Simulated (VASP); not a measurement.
# MgS (R3m) in VASP: single point with PBEsol

Aim: the single point of MgS with PBEsol.

All numbers are computed with VASP 6.6.1; they aren't measurements. Logs are shortened: lines on timing, memory, paths and dates and some standing lists are left out, and cuts for length are marked.

### Step 1. The cell of the first run

It takes space group R3m (No. 160, trigonal). The conventional cell has a = 4.008 Å, b = 4.008 Å, c = 9.691 Å, α = 90.00°, β = 90.00°, γ = 120.00°. Within 3.2 Å of Mg (site symmetry 3m) lie 4 S at 2.44 to 2.45 Å. S (site symmetry 3m) has 4 Mg at 2.44 to 2.45 Å within 3.2 Å.

### Step 2. Single point, PBEsol

Input file INCAR:

```
SYSTEM = MgS
PREC = Accurate
ENCUT = 600
EDIFF = 1E-6
ISMEAR = 0
SIGMA = 0.01
LREAL = .FALSE.
LASPH = .TRUE.
NELM = 120
ALGO = Normal
ISIF = 2
LWAVE = .FALSE.
LCHARG = .FALSE.
GGA = PS
NBANDS = 11
GGA_COMPAT = .FALSE.
```

Input file KPOINTS:

```
regular mesh
0
G
  6 6 6
  0 0 0
```

Input file POSCAR:

```
MgS
1.0
   -0.0244238432      2.8096564432      2.8096564432
    2.8096564432     -0.0244238432      2.8096564432
    2.8096564432      2.8096564432     -0.0244238432
Mg S
1 1
Direct
   -0.0008553687     -0.0008553687     -0.0008553687
    0.2508553687      0.2508553687      0.2508553687
```

Potentials or basis: VASP PAW PBE potentials, release 64 (Mg, S).

Command:

```bash
cat potpaw_PBE.64/Mg/POTCAR potpaw_PBE.64/S/POTCAR > POTCAR
mpirun -np 1 vasp_std > vasp.out
```

OUTCAR:

```text
SYSTEM = MgS
   PREC = Accurate
   ENCUT = 600
   EDIFF = 1E-6
   ISMEAR = 0
   LREAL = .FALSE.
   LASPH = .TRUE.
   NELM = 120
   ISIF = 2
   GGA = PS

 ion  position               nearest neighbor table
   1  0.999  0.999  0.999-   2 2.44   2 2.45   2 2.45   2 2.45
   2  0.251  0.251  0.251-   1 2.44   1 2.45   1 2.45   1 2.45

  LATTYP: Found a trigonal (rhomboedric) cell.
 ALAT       =     3.9735293105
 COS(alpha) =     0.4912886159

  Lattice vectors:

 A1 = (  -0.0244238432,   2.8096564432,   2.8096564432)
 A2 = (   2.8096564432,  -0.0244238432,   2.8096564432)
 A3 = (   2.8096564432,   2.8096564432,  -0.0244238432)

Analysis of symmetry for initial positions (statically):
=====================================================================
 Subroutine PRICEL returns:
 Original cell was already a primitive cell.

 Routine SETGRP: Setting up the symmetry group for a
 trigonal (rhombohedral) supercell.

 Subroutine GETGRP returns: Found  6 space group operations
 (whereof  6 operations were pure point group operations)
 out of a pool of 12 trial point group operations.

The static configuration has the point symmetry C_3v.

Analysis of symmetry for dynamics (positions and initial velocities):
=====================================================================
 Subroutine PRICEL returns:
 Original cell was already a primitive cell.

 Routine SETGRP: Setting up the symmetry group for a
 trigonal (rhombohedral) supercell.

 Subroutine GETGRP returns: Found  6 space group operations
 (whereof  6 operations were pure point group operations)
 out of a pool of 12 trial point group operations.

The dynamic configuration has the point symmetry C_3v.

 Subroutine INISYM returns: Found  6 space group operations
 (whereof  6 operations are pure point group operations),
 and found     1 'primitive' translations

----------------------------------------------------------------------------------------

                                     Primitive cell

  volume of cell :      44.9382

  direct lattice vectors                    reciprocal lattice vectors
    -0.024423843  2.809656443  2.809656443    -0.175653918  0.177194236  0.177194236
     2.809656443 -0.024423843  2.809656443     0.177194236 -0.175653918  0.177194236
     2.809656443  2.809656443 -0.024423843     0.177194236  0.177194236 -0.175653918

  length of vectors
     3.973529311  3.973529311  3.973529311     0.306022702  0.306022702  0.306022702

  position of ions in fractional coordinates (direct lattice)
     0.999144631  0.999144631  0.999144631
     0.250855369  0.250855369  0.250855369

  ion indices of the primitive-cell ions
   primitive index   ion index
                 1           1
                 2           2

----------------------------------------------------------------------------------------

 KPOINTS: regular mesh

Automatic generation of k-mesh.
 Grid dimensions read from file:
 generate k-points for:    6    6    6

 Generating k-lattice:

  Cartesian coordinates                     Fractional coordinates (reciprocal lattice)
    -0.029275653  0.029532373  0.029532373     0.166666667  0.000000000 -0.000000000
     0.029532373 -0.029275653  0.029532373     0.000000000  0.166666667 -0.000000000
     0.029532373  0.029532373 -0.029275653     0.000000000  0.000000000  0.166666667

  Length of vectors
     0.051003784  0.051003784  0.051003784

  Shift w.r.t. Gamma in fractional coordinates (k-lattice)
     0.000000000  0.000000000  0.000000000

 Subroutine IBZKPT returns following result:
 ===========================================

 Found     32 irreducible k-points:

 Following reciprocal coordinates:
            Coordinates               Weight
  0.000000  0.000000  0.000000      1.000000
  0.166667  0.000000 -0.000000      6.000000
  0.333333  0.000000 -0.000000      6.000000
  0.500000  0.000000  0.000000      3.000000
  0.166667  0.166667 -0.000000      6.000000
  0.333333  0.166667 -0.000000     12.000000
[... 16 lines left out ...]
  0.500000  0.500000  0.166667      6.000000
 -0.333333  0.500000  0.166667     12.000000
 [... further k-points ...]
   k-points           NKPTS =     32   k-points in BZ     NKDIM =     32   number of bands    NBANDS=     11
   number of dos      NEDOS =    301   number of ions     NIONS =      2
   total plane-waves  NPLWV =  32768
   dimension x,y,z NGX =    32 NGY =   32 NGZ =   32
   dimension x,y,z NGXF=    64 NGYF=   64 NGZF=   64
   ions per type =               1   1
   NGX,Y,Z   is equivalent  to a cutoff of  13.39, 13.39, 13.39 a.u.
   NGXF,Y,Z  is equivalent  to a cutoff of  26.78, 26.78, 26.78 a.u.
 SYSTEM =  MgS
   PREC   = accura    normal or accurate (medium, high low for compatibility)
   ISTART =      0    job   : 0-new  1-cont  2-samecut
   ICHARG =      2    charge: 1-file 2-atom 10-const
   ISPIN  =      1    spin polarized calculation?
   LNONCOLLINEAR =      F non collinear calculations
   LSORBIT =      F    spin-orbit coupling
   LASPH  =      T    aspherical Exc in radial PAW
   ENCUT  =  600.0 eV  44.10 Ry    6.64 a.u.   7.94  7.94  7.94*2*pi/ulx,y,z
   NELM   =    120;   NELMIN=  2; NELMDL= -5     # of ELM steps
   EDIFF  = 0.1E-05   stopping-criterion for ELM
   LREAL  =      F    real-space projection
   EDIFFG = 0.1E-04   stopping-criterion for IOM
   NSW    =      0    number of steps for IOM
   IBRION =     -1    ionic relax: 0-MD 1-quasi-New 2-CG
   NFREE  =      0    steps in history (QN), initial steepest desc. (CG)
   ISIF   =      2    stress and relaxation
   ISYM   =      2    0-nonsym 1-usesym 2-fastsym
   POTIM  = 0.5000    time-step for ionic-motion
   TEBEG  =    0.0;   TEEND  =   0.0 temperature during run
   PSTRESS=    0.0 pullay stress
   NELECT =       8.0000    total number of electrons
   NUPDOWN=      -1.0000    fix difference up-down
   EMIN   =  10.00;   EMAX   =-10.00  energy-range for DOS
   EFERMI =   0.00;   METHOD = LEGACY
   ISMEAR =     0;   SIGMA  =   0.01  broadening in eV -4-tet -1-fermi 0-gaus
   EFERMI_NEDOS =   21; number of points for ismear=-14 and -15
   IALGO  =     38    algorithm
   IMIX   =      4    mixing-type and parameters
     AMIX     =   0.40;   BMIX     =  1.00
     AMIX_MAG =   1.60;   BMIX_MAG =  1.00
  volume/ion in A,a.u.               =      22.47       151.63
  Fermi-wavevector in a.u.,A,eV,Ry     =   0.920943  1.740331 11.539599  0.848137
  Thomas-Fermi vector in A             =   2.046305
   LORBIT       =      0    0 simple, 1 ext, 2 COOP (PROOUT), +10 PAW based schemes
   GGA     = PS    functional components
   LHFCALC =     F    Hartree Fock is set to
   AEXX    =    0.0000 exact exchange contribution
   IVDW    =     0    specifies the selected vdW correction
   LEPSILON=     F    determine dielectric tensor
   LRPA    =     F    only Hartree local field effects (RPA)
 non-spin polarized calculation
 Gauss-broadening in eV      SIGMA  =   0.01
  energy-cutoff  :      600.00
  volume of cell :       44.94
 maximum number of plane-waves:      1512
   NGX = 15   NGY = 15   NGZ = 15

 number of electron       8.0000000 magnetization

 Free energy of the ion-electron system (eV)
  ---------------------------------------------------
  ext. energy  EPLUGINS =         0.00000000
  ---------------------------------------------------
  free energy    TOTEN  =        -8.91651334 eV

  energy without entropy =       -8.91651334  energy(sigma->0) =       -8.91651334

 E-fermi :   1.1883     XC(G=0):  -8.6141

 val. band max:        1.1143332833   @ k =   0.0000   0.0000   0.0000
 cond. band min:       4.4032306351   @ k =   0.0000   0.0000   0.0000
 fundamental gap:      3.2888973518
 Fermi energy:         1.1882786643

 k-point     1 :       0.0000    0.0000    0.0000
  band No.  band energies     occupation
      1     -10.2385      2.00000
      2       1.0377      2.00000
      3       1.0377      2.00000
      4       1.1143      2.00000
      5       4.4032      0.00000
      6       8.9018      0.00000
      7       8.9018      0.00000
      8       9.0793      0.00000
      9      11.8674      0.00000
     10      11.8674      0.00000
     11      14.6831      0.00000

 k-point     2 :       0.1667    0.0000   -0.0000
  band No.  band energies     occupation
      1     -10.0833      2.00000
      2      -0.0568      2.00000
      3       0.9512      2.00000
      4       1.0125      2.00000
      5       5.4294      0.00000
      6       8.6735      0.00000
      7       9.1604      0.00000
      8       9.3027      0.00000
      9      11.2258      0.00000
     10      11.2894      0.00000
     11      13.6962      0.00000

 k-point     3 :       0.3333    0.0000   -0.0000
  band No.  band energies     occupation
      1      -9.7354      2.00000
      2      -1.5409      2.00000
      3       0.7943      2.00000
      4       0.8428      2.00000
      5       6.1303      0.00000
      6       8.8878      0.00000
      7       8.9786      0.00000
      8       9.1299      0.00000
      9      12.1446      0.00000
     10      12.3056      0.00000
     11      13.0672      0.00000

 k-point     4 :       0.5000    0.0000    0.0000
  band No.  band energies     occupation
      1      -9.5368      2.00000
      2      -2.1629      2.00000
      3       0.7227      2.00000
      4       0.7653      2.00000
      5       6.1097      0.00000
      6       8.5944      0.00000
      7       8.6892      0.00000
      8       9.5268      0.00000
      9      13.8418      0.00000
     10      14.1473      0.00000
     11      14.3115      0.00000
[... 239 lines left out ...]
 k-point    22 :      -0.1667    0.3333    0.1667
  band No.  band energies     occupation
      1      -9.4961      2.00000
      2      -1.4415      2.00000
      3      -0.2943      2.00000
      4       0.3619      2.00000
      5       6.6213      0.00000
      6       8.1160      0.00000
      7       8.5228      0.00000
      8      10.8335      0.00000
      9      11.7237      0.00000
     10      14.4889      0.00000
     11      15.3350      0.00000

 k-point    23 :       0.5000    0.5000    0.1667
  band No.  band energies     occupation
      1      -9.3582      2.00000
      2      -1.6126      2.00000
      3      -0.3274      2.00000
      4       0.1223      2.00000
      5       5.4687      0.00000
      6       7.4071      0.00000
      7      10.4224      0.00000
      8      11.3548      0.00000
      9      12.8368      0.00000
     10      14.7160      0.00000
     11      15.6873      0.00000

 k-point    24 :      -0.3333    0.5000    0.1667
  band No.  band energies     occupation
      1      -9.2943      2.00000
      2      -1.5006      2.00000
      3      -0.5435      2.00000
      4      -0.2391      2.00000
      5       5.8869      0.00000
      6       7.8472      0.00000
      7      10.3337      0.00000
      8      10.4765      0.00000
      9      13.5474      0.00000
     10      14.8697      0.00000
     11      14.9605      0.00000

 [... further k-points ...]

------------------------ aborting loop because EDIFF is reached ----------------------------------------

  FORCE on cell =-STRESS in cart. coord.  units (eV):
  Direction    XX          YY          ZZ          XY          YZ          ZX
  --------------------------------------------------------------------------------------
  -------------------------------------------------------------------------------------
  Total        0.0505031      0.0505031      0.0505031      0.0680410      0.0680410      0.0680410
  in kB        1.8005833      1.8005833      1.8005833      2.4258603      2.4258603      2.4258603
  external PRESSURE =       1.8005833 kB  Pullay stress =       0.0000000 kB

 VOLUME and BASIS-vectors are now :
 -----------------------------------------------------------------------------
  energy-cutoff  :      600.00
  volume of cell :       44.94
      direct lattice vectors                 reciprocal lattice vectors
    -0.024423843  2.809656443  2.809656443    -0.175653918  0.177194236  0.177194236
     2.809656443 -0.024423843  2.809656443     0.177194236 -0.175653918  0.177194236
     2.809656443  2.809656443 -0.024423843     0.177194236  0.177194236 -0.175653918

 POSITION                                       TOTAL-FORCE (eV/Angst)
 -----------------------------------------------------------------------------------
      5.59010      5.59010      5.59010        -0.001133     -0.001133     -0.001133
      1.40351      1.40351      1.40351         0.001133      0.001133      0.001133
 -----------------------------------------------------------------------------------
    total drift:                                0.000024      0.000024      0.000024

  FREE ENERGIE OF THE ION-ELECTRON SYSTEM (eV)
  ---------------------------------------------------
  free  energy   TOTEN  =        -8.9165133375 eV

  energy  without entropy=       -8.9165133375  energy(sigma->0) =       -8.91651334
```

Wall time 19 s (1 thread of Intel Xeon (Emerald Rapids), shared host); peak memory 0.18 GiB.

Results:

```
Free energy            : -8.9165 eV
Pressure               : 0.2 GPa
Band gap on the k mesh : 3.29 eV
```

Caveat: the PAW data sets were made with another functional, which shifts forces and pressure a little. A k mesh can miss the band edges.
